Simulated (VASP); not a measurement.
Input of a VASP 6.6.1 run:

POSCAR

```
Ga2AsP
1.0
    3.6283460206      0.0000000000      0.0000000000
   -1.8141730103      3.1422398275      0.0000000000
    0.0000000000      0.0000000000     12.4293500219
Ga As P
4 2 2
Direct
    0.3333333333      0.6666666667      0.1156553438
    0.3333333333      0.6666666667      0.3843446562
    0.6666666667      0.3333333333      0.6156553438
    0.6666666667      0.3333333333      0.8843446562
    0.3333333333      0.6666666667      0.7500000000
    0.6666666667      0.3333333333      0.2500000000
    0.0000000000      0.0000000000      0.0000000000
    0.0000000000      0.0000000000      0.5000000000
```

Contents of INCAR.step1:

```
SYSTEM = Ga2AsP
ALGO     = Normal         ! electronic algorithm
EDIFF    = 1E-5           ! SCF threshold, eV
ENCUT    = 550            ! plane-wave cutoff, eV
GGA      = PE             ! functional
GGA_COMPAT= .False.      
ISMEAR   = -1             ! smearing method
LASPH    = .True.         ! aspherical terms in the spheres
LCHARG   = .False.        ! write CHGCAR
LREAL    = .False.        ! projectors in reciprocal space
LWAVE    = .True.         ! write WAVECAR
NBANDS   = 46             ! bands
NELM     = 120            ! most SCF steps
PREC     = Accurate       ! precision mode
SIGMA    = 0.03           ! smearing width, eV
```

File INCAR.step2:

```
SYSTEM = Ga2AsP
ALGO     = Normal         ! electronic algorithm
BPARAM   = 11.95        
CPARAM   = 0.0093       
EDIFF    = 1E-6           ! SCF threshold, eV
ENCUT    = 550            ! plane-wave cutoff, eV
GGA_COMPAT= .False.      
ISIF     = 2              ! what is computed and relaxed
ISMEAR   = -1             ! smearing method
ISTART   = 1            
IVDW_NL  = 2            
LASPH    = .True.         ! aspherical terms in the spheres
LCHARG   = .False.        ! write CHGCAR
LMIXTAU  = .True.       
LREAL    = .False.        ! projectors in reciprocal space
LUSE_VDW = .True.       
LWAVE    = .False.        ! write WAVECAR
METAGGA  = R2SCAN         ! meta-GGA
NBANDS   = 46             ! bands
NELM     = 120            ! most SCF steps
PREC     = Accurate       ! precision mode
SIGMA    = 0.03           ! smearing width, eV
```

KPOINTS

```
k-points
0
Gamma
  12 12 2
  0 0 0
```

Potentials or basis: VASP PAW PBE potentials, release 64 (Ga_d, As, P).

Command:

```console
$ cat potpaw_PBE.64/Ga_d/POTCAR potpaw_PBE.64/As/POTCAR potpaw_PBE.64/P/POTCAR > POTCAR
$ cp INCAR.step1 INCAR
$ mpirun -np 1 vasp_std > vasp.out
$ cp INCAR.step2 INCAR
$ mpirun -np 1 vasp_std > vasp.out
```

What does it give for the largest force?

0.012 eV/Å.

Estimate the pressure.

0.1 GPa.

Predict the band gap on the k mesh.

zero (bands 36 and 37 overlap by 1.88 eV).

Forces in eV/Å, atoms in the order of the input:
```
Ga   0.000  0.000 -0.012
Ga   0.000  0.000  0.012
Ga   0.000  0.000 -0.012
Ga   0.000  0.000  0.012
As   0.000  0.000  0.000
As   0.000  0.000  0.000
P    0.000  0.000  0.000
P    0.000  0.000  0.000
```

Caveat: the PAW data sets were made with another functional, which shifts forces and pressure a little.

The VASP run behind this (8 atoms in its input) took 33 min of wall time on one MPI rank of virtual AMD Turin. The host was shared with other jobs.
